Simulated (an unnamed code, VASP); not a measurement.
## Si in VASP and in the unnamed code

```xyz
16
Lattice="3.8656 0.0000 0.0000 -1.9328 3.3477 0.0000 0.0000 0.0000 25.2601" Properties=species:S:1:pos:R:3 pbc="T T T"
Si    0.0000    2.2318    5.1224
Si    1.9328    1.1159   17.7524
Si    0.0000    2.2318   14.5988
Si    1.9328    1.1159    1.9687
Si    0.0000    0.0000   24.0769
Si    0.0000    0.0000   11.4468
Si    0.0000    2.2318   20.9269
Si    1.9328    1.1159    8.2968
Si    0.0000    2.2318   23.2914
Si    1.9328    1.1159   10.6613
Si    0.0000    0.0000    1.1832
Si    0.0000    0.0000   13.8133
Si    0.0000    2.2318    7.5077
Si    1.9328    1.1159   20.1377
Si    0.0000    2.2318   16.9633
Si    1.9328    1.1159    4.3332
```

Alike in both runs: task relaxation of cell and atoms; functional PBE; k mesh 12 × 12 × 1; occupations gaussian, width 0.02 eV; no spin polarisation.

|  | VASP | unnamed code |
| --- | --- | --- |
| version | VASP 6.6.1 | unnamed code |
| potentials or method | VASP PAW PBE potentials, release 64 (Si) | scalar-relativistic, plane waves, PAW |
| plane-wave cutoff (eV) | 600 | 420 |
| valence electrons in the cell | 64 | 64 |

|  | VASP | unnamed code | unnamed code less VASP |
| --- | --- | --- | --- |
| gap on the k mesh at the Fermi level, each at its own relaxed structure (eV) | 0.64 | 0.64 | 0.000 |
| relaxed volume (Å³/atom) | 20.43 | 20.44 | +0.015 |
| relaxed length of the cell vector where the two differ most in proportion (Å) | 25.295 | 25.302 | +0.0073 |

Time and hardware:

- unnamed code: 73 s of wall time on 1 thread of an Arm Neoverse V2, started by `dft run input.yaml --threads 1 --pin off --max-ram 2560MiB --backend cpu --events-out ev --progress --plain --runs-dir out`.

Each run was timed once on a shared host, so it is rough. The unnamed code's time covers its whole relaxation, of 4 steps. The unnamed code was a development build.
